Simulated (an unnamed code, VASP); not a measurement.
# Two plane-wave programs on NiMoIrPdW

The input INCAR:

```
SYSTEM = NiMoIrPdW
ALGO = Normal ; EDIFF = 1E-7
ENCUT = 520 ; GGA = PE
ISIF = 2 ; ISMEAR = -1
ISPIN = 2 ; LASPH = .True.
LCHARG = .False. ; LDAU = .True.
LDAUJ = 0 0 0 0 0 ; LDAUL = 2 2 2 2 2
LDAUPRINT = 1 ; LDAUTYPE = 2
LDAUU = 2 2 2 2 2 ; LMAXMIX = 4
LORBIT = 11 ; LREAL = .False.
LWAVE = .False. ; MAGMOM = 1 1 0 0.6 0
NBANDS = 40 ; NELM = 150
PREC = Accurate ; SIGMA = 0.05
```

The input KPOINTS:

```
k-points
0
Gamma
  11 11 3
  0 0 0
```

POSCAR

```
NiMoIrPdW
1.0
    2.7661600000      0.0000000000      0.0000000000
   -1.3830800000      2.3955700000      0.0000000000
    0.0000000000      0.0000000000     11.0229200000
Ni Mo Pd Ir W
1 1 1 1 1
Direct
    0.3333300000      0.6666700000      0.5971200000
    0.0000000000      0.0000000000      0.4107400000
    0.6666700000      0.3333300000      0.7952000000
    0.6666700000      0.3333300000      0.1996000000
    0.3333300000      0.6666700000      0.9973400000
```

File input.yaml:

```yaml
crystal:
  lattice:
    - [2.76616, 0.0, 0.0]
    - [-1.38308, 2.39557, 0.0]
    - [0.0, 0.0, 11.02292]
  atoms:
    - { symbol: Ni, position: [0.33333, 0.66667, 0.59712], spin: 1.0 }
    - { symbol: Mo, position: [0.0, 0.0, 0.41074], spin: 1.0 }
    - { symbol: Pd, position: [0.66667, 0.33333, 0.7952] }
    - { symbol: Ir, position: [0.66667, 0.33333, 0.1996], spin: 0.6 }
    - { symbol: W, position: [0.33333, 0.66667, 0.99734] }
hamiltonian:
  xc: pbe
  pseudopotentials: { kind: paw }
  hubbard:
    sites:
      - { species: Ir, l: d, u_eff: 2.0 }
      - { species: Mo, l: d, u_eff: 2.0 }
      - { species: Ni, l: d, u_eff: 2.0 }
      - { species: Pd, l: d, u_eff: 2.0 }
      - { species: W, l: d, u_eff: 2.0 }
magnetization:
  spin_polarized: true
kpoints:
  mp_grid: { grid: [11, 11, 3] }
scf:
  occupations: { method: fermi_dirac, width: 0.05 }
  n_extra_bands: 12
output:
  forces: true
  stress: true
  eigenvalues: true
  dos: { projected: true, de: 0.05, nscf_kmesh: { grid: [17, 17, 5] } }
```

Alike in both runs: functional PBE; k mesh 11 × 11 × 3; occupations fermi-dirac, width 0.05 eV; collinear spin; Hubbard terms Ir d U = 2.0 eV, Mo d U = 2.0 eV, Ni d U = 2.0 eV, Pd d U = 2.0 eV, W d U = 2.0 eV.

|  | VASP | unnamed code |
| --- | --- | --- |
| version | VASP 6.6.1 | unnamed code |
| potentials or method | VASP PAW PBE potentials, release 64 (Ni, Mo_sv, Pd, Ir, W_sv) | unnamed-code PAW |
| plane-wave cutoff (eV) | 520 | 420 |
| valence electrons in the cell | 57 | 81 |
| task | single point | projected density of states |

```csv
,VASP,unnamed code,unnamed code less VASP
gap on the k mesh at the Fermi level (eV),none,none,-
pressure (GPa),-0.3,0.6,+0.93
"traceless stress, the component that is largest in VASP (GPa)",-1.70,-0.29,+1.407
rms of the force components (eV/Å),0.054,0.114,+0.0595
net moment per atom (μB),0.05,0.05,-0.001
size of the moment on the site where the two differ most (μB),0.22,0.21,-0.012
```

Site moments also hang on the region over which each program counts them. The programs project onto different local orbitals, so the same U acts differently, and such runs can settle in different states. Atom by atom the forces differ by 0.071 eV/Å (rms over components). A gap of «none» marks a metal or a gap that the smearing closes. VASP's potentials hold 57 valence electrons a cell and the unnamed code's 81, so a difference there can come from the potentials and not from the codes.

Spin-orbit coupling is off throughout. Noted on the unnamed code's run: the magnetic or orbital state may not be the lowest.

How long it took:

- unnamed code: 54 s of wall time on 8 threads of an AMD EPYC 9B45 (Zen 5), started by `dft run input.yaml --threads 8 --pin off --max-ram 20480MiB --backend cpu --events-out ev --progress --plain --runs-dir out`.

Each run was timed once on a host shared with other jobs, which can slow it. A run may also have computed things that aren't shown. The unnamed code was a development build. These times show the scale of the cost.
